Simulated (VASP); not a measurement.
# Pd (Fm-3m) in VASP: notebook

Pd is run at these levels: PBEsol; tasks: relaxation of cell and atoms, single point.

All numbers are computed with VASP 6.6.1; they aren't measurements. Logs are shortened: lines on timing, memory, paths and dates and some standing lists are left out, and cuts for length are marked.

### Step 1. The cell of the first run

The structure is cubic, space group Fm-3m (No. 225). Conventional cell: a = 3.920 Å, b = 3.920 Å, c = 3.920 Å, α = 90.00°, β = 90.00°, γ = 90.00°. Within 3.7 Å of Pd (site symmetry m-3m) lie 12 Pd at 2.77 Å.

### Step 2. Relaxation of cell and atoms, PBEsol

Contents of INCAR:

```
SYSTEM = Pd
PREC = Accurate
ENCUT = 500
EDIFF = 1E-7
ISMEAR = 1
SIGMA = 0.1
LREAL = .FALSE.
LASPH = .TRUE.
NELM = 120
ALGO = Normal
ISIF = 3
LWAVE = .FALSE.
LCHARG = .FALSE.
GGA = PS
IBRION = 2
NSW = 80
EDIFFG = -0.005
GGA_COMPAT = .FALSE.
NELMIN = 4
```

Contents of KPOINTS:

```
Automatic mesh
0
G
  20 20 20
  0 0 0
```

Contents of POSCAR:

```
Pd
1.0
    0.0000000000      1.9600000000      1.9600000000
    1.9600000000      0.0000000000      1.9600000000
    1.9600000000      1.9600000000      0.0000000000
Pd
1
Direct
    0.0000000000      0.0000000000      0.0000000000
```

Potentials or basis: VASP PAW PBE potentials, release 64 (Pd).

Command:

```bash
cat potpaw_PBE.64/Pd/POTCAR > POTCAR
mpirun -np 1 vasp_std > vasp.out
```

OUTCAR:

```text
SYSTEM = Pd
   PREC = Accurate
   ENCUT = 500
   EDIFF = 1E-7
   ISMEAR = 1
   LREAL = .FALSE.
   LASPH = .TRUE.
   NELM = 120
   ISIF = 3
   GGA = PS
   IBRION = 2
   NSW = 80
   EDIFFG = -0.005
   NELMIN = 4

 ion  position               nearest neighbor table
   1  0.000  0.000  0.000-

  LATTYP: Found a face centered cubic cell.
 ALAT       =     3.9200000000

  Lattice vectors:

 A1 = (   0.0000000000,   1.9600000000,   1.9600000000)
 A2 = (   1.9600000000,   0.0000000000,   1.9600000000)
 A3 = (   1.9600000000,   1.9600000000,   0.0000000000)

Analysis of symmetry for initial positions (statically):
=====================================================================
 Subroutine PRICEL returns:
 Original cell was already a primitive cell.

 Routine SETGRP: Setting up the symmetry group for a
 face centered cubic supercell.

 Subroutine GETGRP returns: Found 48 space group operations
 (whereof 48 operations were pure point group operations)
 out of a pool of 48 trial point group operations.

The static configuration has the point symmetry O_h .

Analysis of symmetry for dynamics (positions and initial velocities):
=====================================================================
 Subroutine PRICEL returns:
 Original cell was already a primitive cell.

 Routine SETGRP: Setting up the symmetry group for a
 face centered cubic supercell.

 Subroutine GETGRP returns: Found 48 space group operations
 (whereof 48 operations were pure point group operations)
 out of a pool of 48 trial point group operations.

The dynamic configuration has the point symmetry O_h .

 Subroutine INISYM returns: Found 48 space group operations
 (whereof 48 operations are pure point group operations),
 and found     1 'primitive' translations

----------------------------------------------------------------------------------------

                                     Primitive cell

  volume of cell :      15.0591

  direct lattice vectors                    reciprocal lattice vectors
     0.000000000  1.960000000  1.960000000    -0.255102041  0.255102041  0.255102041
     1.960000000  0.000000000  1.960000000     0.255102041 -0.255102041  0.255102041
     1.960000000  1.960000000  0.000000000     0.255102041  0.255102041 -0.255102041

  length of vectors
     2.771858582  2.771858582  2.771858582     0.441849696  0.441849696  0.441849696

  position of ions in fractional coordinates (direct lattice)
     0.000000000  0.000000000  0.000000000

  ion indices of the primitive-cell ions
   primitive index   ion index
                 1           1

----------------------------------------------------------------------------------------

 KPOINTS: Automatic mesh

Automatic generation of k-mesh.
 Grid dimensions read from file:
 generate k-points for:   20   20   20

 Generating k-lattice:

  Cartesian coordinates                     Fractional coordinates (reciprocal lattice)
    -0.012755102  0.012755102  0.012755102     0.050000000  0.000000000  0.000000000
     0.012755102 -0.012755102  0.012755102     0.000000000  0.050000000  0.000000000
     0.012755102  0.012755102 -0.012755102     0.000000000  0.000000000  0.050000000

  Length of vectors
     0.022092485  0.022092485  0.022092485

  Shift w.r.t. Gamma in fractional coordinates (k-lattice)
     0.000000000  0.000000000  0.000000000

 Subroutine IBZKPT returns following result:
 ===========================================

 Found    256 irreducible k-points:

 Following reciprocal coordinates:
            Coordinates               Weight
  0.000000  0.000000  0.000000      1.000000
  0.050000  0.000000  0.000000      8.000000
  0.100000  0.000000  0.000000      8.000000
  0.150000  0.000000  0.000000      8.000000
  0.200000  0.000000  0.000000      8.000000
  0.250000  0.000000  0.000000      8.000000
[... 16 lines left out ...]
 -0.400000  0.050000  0.000000     24.000000
 -0.350000  0.050000  0.000000     24.000000
 [... further k-points ...]
   k-points           NKPTS =    256   k-points in BZ     NKDIM =    256   number of bands    NBANDS=      9
   number of dos      NEDOS =    301   number of ions     NIONS =      1
   total plane-waves  NPLWV =   8000
   dimension x,y,z NGX =    20 NGY =   20 NGZ =   20
   dimension x,y,z NGXF=    40 NGYF=   40 NGZF=   40
   ions per type =               1
   NGX,Y,Z   is equivalent  to a cutoff of  12.00, 12.00, 12.00 a.u.
   NGXF,Y,Z  is equivalent  to a cutoff of  23.99, 23.99, 23.99 a.u.
 SYSTEM =  Pd
   PREC   = accura    normal or accurate (medium, high low for compatibility)
   ISTART =      0    job   : 0-new  1-cont  2-samecut
   ICHARG =      2    charge: 1-file 2-atom 10-const
   ISPIN  =      1    spin polarized calculation?
   LNONCOLLINEAR =      F non collinear calculations
   LSORBIT =      F    spin-orbit coupling
   LASPH  =      T    aspherical Exc in radial PAW
   ENCUT  =  500.0 eV  36.75 Ry    6.06 a.u.   5.05  5.05  5.05*2*pi/ulx,y,z
   NELM   =    120;   NELMIN=  4; NELMDL= -5     # of ELM steps
   EDIFF  = 0.1E-06   stopping-criterion for ELM
   LREAL  =      F    real-space projection
   EDIFFG = -.5E-02   stopping-criterion for IOM
   NSW    =     80    number of steps for IOM
   IBRION =      2    ionic relax: 0-MD 1-quasi-New 2-CG
   NFREE  =      1    steps in history (QN), initial steepest desc. (CG)
   ISIF   =      3    stress and relaxation
   ISYM   =      2    0-nonsym 1-usesym 2-fastsym
   POTIM  = 0.5000    time-step for ionic-motion
   TEBEG  =    0.0;   TEEND  =   0.0 temperature during run
   PSTRESS=    0.0 pullay stress
   NELECT =      10.0000    total number of electrons
   NUPDOWN=      -1.0000    fix difference up-down
   EMIN   =  10.00;   EMAX   =-10.00  energy-range for DOS
   EFERMI =   0.00;   METHOD = LEGACY
   ISMEAR =     1;   SIGMA  =   0.10  broadening in eV -4-tet -1-fermi 0-gaus
   EFERMI_NEDOS =   21; number of points for ismear=-14 and -15
   IALGO  =     38    algorithm
   IMIX   =      4    mixing-type and parameters
     AMIX     =   0.40;   BMIX     =  1.00
     AMIX_MAG =   1.60;   BMIX_MAG =  1.00
  volume/ion in A,a.u.               =      15.06       101.62
  Fermi-wavevector in a.u.,A,eV,Ry     =   1.428265  2.699029 27.755077  2.039941
  Thomas-Fermi vector in A             =   2.548345
   LORBIT       =      0    0 simple, 1 ext, 2 COOP (PROOUT), +10 PAW based schemes
   GGA     = PS    functional components
   LHFCALC =     F    Hartree Fock is set to
   AEXX    =    0.0000 exact exchange contribution
   IVDW    =     0    specifies the selected vdW correction
   LEPSILON=     F    determine dielectric tensor
   LRPA    =     F    only Hartree local field effects (RPA)
 conjugate gradient relaxation of ions
 non-spin polarized calculation
 Methfessel and Paxton  Order N= 1 SIGMA  =   0.10
  energy-cutoff  :      500.00
  volume of cell :       15.06
 maximum number of plane-waves:       392
   NGX = 11   NGY = 11   NGZ = 11

--------------------------------------- Ionic step        1  -------------------------------------------

 number of electron      10.0000000 magnetization

 number of electron       9.9999995 magnetization

 Free energy of the ion-electron system (eV)
  ---------------------------------------------------
  ext. energy  EPLUGINS =         0.00000000
  ---------------------------------------------------
  free energy    TOTEN  =        -5.94705914 eV

  energy without entropy =       -5.94683265  energy(sigma->0) =       -5.94698364

------------------------ aborting loop because EDIFF is reached ----------------------------------------

  FORCE on cell =-STRESS in cart. coord.  units (eV):
  Direction    XX          YY          ZZ          XY          YZ          ZX
  --------------------------------------------------------------------------------------
  -------------------------------------------------------------------------------------
  Total       -0.6434232     -0.6434232     -0.6434232      0.0000000      0.0000000     -0.0000000
  in kB      -68.4556213    -68.4556213    -68.4556213      0.0000000      0.0000000     -0.0000000
  external PRESSURE =     -68.4556213 kB  Pullay stress =       0.0000000 kB
[... 20 lines left out ...]
  energy  without entropy=       -5.9468326542  energy(sigma->0) =       -5.94698364

--------------------------------------- Ionic step        2  -------------------------------------------

 number of electron      10.0000002 magnetization

 E-fermi :  10.9022     XC(G=0): -13.8459

 val. band max:       10.9009935647   @ k =  -0.4000   0.3500   0.1000
 cond. band min:      10.9049137543   @ k =   0.5000   0.0000   0.0000
 fundamental gap:      0.0039201896
 Fermi energy:        10.9022161298

 k-point     1 :       0.0000    0.0000    0.0000
  band No.  band energies     occupation
      1       3.0918      2.00000
      2       7.7030      2.00000
      3       7.7030      2.00000
      4       7.7030      2.00000
      5       9.5458      2.00000
      6       9.5458      2.00000
      7      28.0553      0.00000
      8      33.2566      0.00000
      9      33.2566      0.00000
[... 343 lines left out ...]
  energy  without entropy=       -5.9593185549  energy(sigma->0) =       -5.95928323

--------------------------------------- Ionic step        4  -------------------------------------------

 number of electron      10.0000002 magnetization

 Free energy of the ion-electron system (eV)
  ---------------------------------------------------
  ext. energy  EPLUGINS =         0.00000000
  ---------------------------------------------------
  free energy    TOTEN  =        -5.95926837 eV

  energy without entropy =       -5.95932590  energy(sigma->0) =       -5.95928755

 E-fermi :   9.8759     XC(G=0): -13.4849

 val. band max:        9.8755083430   @ k =   0.5000   0.0000   0.0000
 cond. band min:       9.8780235414   @ k =  -0.1500   0.2000   0.0500
 fundamental gap:      0.0025151984
 Fermi energy:         9.8758987089

 k-point     1 :       0.0000    0.0000    0.0000
  band No.  band energies     occupation
      1       2.5328      2.00000
      2       6.9619      2.00000
      3       6.9619      2.00000
      4       6.9619      2.00000
      5       8.6408      2.00000
      6       8.6408      2.00000
      7      27.0353      0.00000
      8      31.9025      0.00000
      9      31.9025      0.00000
[... 304 lines left out ...]
  FREE ENERGIE OF THE ION-ELECTRON SYSTEM (eV)
  ---------------------------------------------------
  free  energy   TOTEN  =        -5.9592683699 eV

  energy  without entropy=       -5.9593259001  energy(sigma->0) =       -5.95928755

 reached required accuracy - stopping structural energy minimisation
```

Wall time 1.7 min (1 thread of Intel Xeon 8481C, shared host); peak memory 0.16 GiB.

Results:

| Item | Value |
| --- | --- |
| Free energy | -5.9593 eV |
| Relaxed volume | 14.51 Å³/atom |
| Relaxed cell | a = 2.738 Å, b = 2.738 Å, c = 2.738 Å, α = 60.00°, β = 60.00°, γ = 60.00° |
| Space group after relaxing (to 0.1 Å) | Fm-3m (No. 225) |
| Energy gained by relaxing | 12.2 meV/atom |
| Ionic steps | 4 |
| Pressure after relaxing | 0.0 GPa |
| Band gap on the k mesh | zero (bands 5 and 6 overlap by 1.63 eV) |

Step by step:
```tsv
step	energy change (eV)	largest force (eV/Å)	pressure (GPa)	volume (Å³)
1	0.0000	0.0000	-6.85	15.06
2	0.0206	0.0000	13.79	13.70
3	-0.0122	0.0000	-0.11	14.52
4	-0.0122	0.0000	0.04	14.51
```

Final structure:
```xyz
1
Lattice="0.0000 1.9358 1.9358 1.9358 0.0000 1.9358 1.9358 1.9358 0.0000" Properties=species:S:1:pos:R:3 pbc="T T T"
Pd    0.0000    0.0000    0.0000
```

Levels at points of the mesh, in eV from the Fermi level:
| k point | band 1 | band 2 | band 3 | band 4 | band 5 | band 6 | band 7 | band 8 | band 9 |
| --- | --- | --- | --- | --- | --- | --- | --- | --- | --- |
| (0.00, 0.00, 0.00) | -7.34 | -2.91 | -2.91 | -2.91 | -1.24 | -1.24 | 17.16 | 22.03 | 22.03 |
| (0.50, 0.00, 0.00) | -5.45 | -2.96 | -2.96 | 0.00 | 0.00 | 0.91 | 7.42 | 16.52 | 21.20 |
| (0.50, 0.50, 0.00) | -5.54 | -5.25 | -0.02 | 0.32 | 0.32 | 3.27 | 10.91 | 13.23 | 13.23 |

Caveat: the PAW data sets were made with another functional, which shifts forces and pressure a little.

### Step 3. Single point, PBEsol

This run uses another cell than the first one, of 14.53 Å³/atom.

Contents of INCAR:

```
ALGO = Normal
EDIFF = 1E-6
ENCUT = 500
GGA = PS
GGA_COMPAT = False
ISIF = 2
ISMEAR = 1
LASPH = True
LCHARG = False
LREAL = False
LWAVE = False
NBANDS = 11
NELM = 120
PREC = Accurate
SIGMA = 0.1
```

Contents of KPOINTS:

```
k-points
0
Gamma
  20 20 20
```

Contents of POSCAR:

```
Pd
1.0
    0.0000000000      1.9369243311      1.9369243311
    1.9369243311      0.0000000000      1.9369243311
    1.9369243311      1.9369243311      0.0000000000
Pd
1
Direct
    0.0000000000      0.0000000000      0.0000000000
```

Potentials or basis: VASP PAW PBE potentials, release 64 (Pd).

Command:

```bash
cat potpaw_PBE.64/Pd/POTCAR > POTCAR
mpirun -np 1 vasp_std > vasp.out
```

OUTCAR:

```text
EDIFF = 1E-6
   ENCUT = 500
   GGA = PS
   ISIF = 2
   ISMEAR = 1
   LASPH = True
   LREAL = False
   NELM = 120
   PREC = Accurate

 ion  position               nearest neighbor table
   1  0.000  0.000  0.000-

  LATTYP: Found a face centered cubic cell.
 ALAT       =     3.8738486622

  Lattice vectors:

 A1 = (   0.0000000000,   1.9369243311,   1.9369243311)
 A2 = (   1.9369243311,   0.0000000000,   1.9369243311)
 A3 = (   1.9369243311,   1.9369243311,   0.0000000000)

Analysis of symmetry for initial positions (statically):
=====================================================================
 Subroutine PRICEL returns:
 Original cell was already a primitive cell.

 Routine SETGRP: Setting up the symmetry group for a
 face centered cubic supercell.

 Subroutine GETGRP returns: Found 48 space group operations
 (whereof 48 operations were pure point group operations)
 out of a pool of 48 trial point group operations.

The static configuration has the point symmetry O_h .

Analysis of symmetry for dynamics (positions and initial velocities):
=====================================================================
 Subroutine PRICEL returns:
[... 165 lines left out ...]
      2       6.9402      2.00000
      3       6.9402      2.00000
      4       6.9402      2.00000
      5       8.6144      2.00000
      6       8.6144      2.00000
      7      27.0049      0.00000
      8      31.8623      0.00000
      9      31.8623      0.00000
     10      31.8623      0.00000
     11      35.8910      0.00000
[... 309 lines left out ...]
 k-point    24 :      -0.3500    0.0500    0.0000
  band No.  band energies     occupation
      1       4.5677      2.00000
      2       7.0102      2.00000
      3       7.0781      2.00000
      4       8.3518      2.00000
      5       9.2613      2.00000
      6       9.9522     -0.06095
      7      20.2404      0.00000
      8      27.0394      0.00000
      9      31.0683      0.00000
     10      32.7736      0.00000
     11      35.9238      0.00000

 [... further k-points ...]

------------------------ aborting loop because EDIFF is reached ----------------------------------------

  FORCE on cell =-STRESS in cart. coord.  units (eV):
  Direction    XX          YY          ZZ          XY          YZ          ZX
  --------------------------------------------------------------------------------------
  -------------------------------------------------------------------------------------
  Total       -0.0244595     -0.0244595     -0.0244595      0.0000000     -0.0000000      0.0000000
  in kB       -2.6964339     -2.6964339     -2.6964339      0.0000000     -0.0000000      0.0000000
  external PRESSURE =      -2.6964339 kB  Pullay stress =       0.0000000 kB

 VOLUME and BASIS-vectors are now :
 -----------------------------------------------------------------------------
  energy-cutoff  :      500.00
  volume of cell :       14.53
      direct lattice vectors                 reciprocal lattice vectors
     0.000000000  1.936924331  1.936924331    -0.258141215  0.258141215  0.258141215
     1.936924331  0.000000000  1.936924331     0.258141215 -0.258141215  0.258141215
     1.936924331  1.936924331  0.000000000     0.258141215  0.258141215 -0.258141215

 POSITION                                       TOTAL-FORCE (eV/Angst)
 -----------------------------------------------------------------------------------
      0.00000      0.00000      0.00000        -0.000000      0.000000      0.000000
 -----------------------------------------------------------------------------------
    total drift:                                0.000000      0.000000      0.000000

  FREE ENERGIE OF THE ION-ELECTRON SYSTEM (eV)
  ---------------------------------------------------
  free  energy   TOTEN  =        -5.9589955133 eV

  energy  without entropy=       -5.9590420883  energy(sigma->0) =       -5.95901104
```

OSZICAR:

```text
N       E                     dE             d eps       ncg     rms          rms(c)
DAV:   1     0.403003213718E+02    0.40300E+02   -0.50184E+03  5680   0.825E+02
DAV:   2    -0.581142052723E+01   -0.46112E+02   -0.44575E+02  6359   0.180E+02
DAV:   3    -0.635161464672E+01   -0.54019E+00   -0.53819E+00  6770   0.207E+01
DAV:   4    -0.635385911070E+01   -0.22445E-02   -0.22442E-02  6828   0.141E+00
DAV:   5    -0.635388258684E+01   -0.23476E-04   -0.23477E-04  7351   0.130E-01    0.867E+00
DAV:   6    -0.597614892071E+01    0.37773E+00   -0.15330E+00  6934   0.101E+01    0.386E+00
DAV:   7    -0.596386239090E+01    0.12287E-01   -0.40817E-02  7457   0.129E+00    0.199E+00
DAV:   8    -0.595905649835E+01    0.48059E-02   -0.22308E-03  6985   0.468E-01    0.133E-01
DAV:   9    -0.595899071055E+01    0.65788E-04   -0.29967E-04  7502   0.148E-01    0.168E-02
DAV:  10    -0.595899610175E+01   -0.53912E-05   -0.44195E-06  7074   0.190E-02    0.111E-02
DAV:  11    -0.595899551326E+01    0.58849E-06   -0.75616E-08  4796   0.287E-03
   1 F= -.59589955E+01 E0= -.59590110E+01  d E =0.465750E-04
```

Wall time 22 s (1 thread of Intel Xeon 8481C, shared host); peak memory 0.15 GiB.

Results:

```yaml
Free_energy: -5.9590 eV
Pressure: -0.3 GPa
Band_gap_on_the_k_mesh: zero (bands 5 and 6 overlap by 1.63 eV)
```

Caveat: the PAW data sets were made with another functional, which shifts forces and pressure a little.
